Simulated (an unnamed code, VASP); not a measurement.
**Two plane-wave programs on Zn2InO**

```
Zn In O
1.0
     3.83234    0.00000    0.00000
    -1.91617    3.31891    0.00000
     0.00000    0.00000    4.85276
Zn In O
2 1 1
Direct
  0.00000 0.00000 0.25019
  0.00000 0.00000 0.74981
  0.66667 0.33333 0.50000
  0.33333 0.66667 0.00000
```

Change from the starting cell: species swapped into the BiPt2Pb type (P-6m2, No. 187).

Alike in both runs: task single point; functional PBE; k mesh 6 × 6 × 4; occupations gaussian, width 0.1 eV; no spin polarisation.

|  | VASP | unnamed code |
| --- | --- | --- |
| version | VASP 6.6.1 | unnamed code |
| potentials or method | VASP PAW PBE potentials, release 64 (Zn, In_d, O) | scalar-relativistic, plane waves, PAW |
| plane-wave cutoff (eV) | 520 | 420 |
| valence electrons in the cell | 43 | 43 |

The unnamed code gave:

```
gap on the k mesh at the Fermi level (eV)                     : none
pressure (GPa)                                                : 14.0
traceless stress, the component that is largest in VASP (GPa) : 0.52
rms of the force components (eV/Å)                            : 0.852
```

Estimate VASP's values.

gap on the k mesh at the Fermi level (eV): none; pressure (GPa): 14.3; traceless stress, the component that is largest in VASP (GPa): 0.59; rms of the force components (eV/Å): 0.856.

Atom by atom the forces differ by 0.003 eV/Å (rms over components). A gap of «none» marks a metal or a gap that the smearing closes.

Run times:

|  | VASP | unnamed code |
| --- | --- | --- |
| wall time | not given | 1.8 s |
| run on | 1 core | 1 thread |
| processor | Intel Xeon 6975P-C (Granite Rapids) | Intel Xeon 6975P-C (Granite Rapids) |
| launch command | `mpirun -np 1 vasp_std > vasp.out` | `dft run input.yaml --threads 1 --pin off --max-ram 2560MiB --backend cpu --events-out ev --progress --plain --runs-dir out` |

Each time is that of a single run on a host shared with other jobs, which can slow it. A run may also have computed things that aren't shown. The unnamed code was a development build.
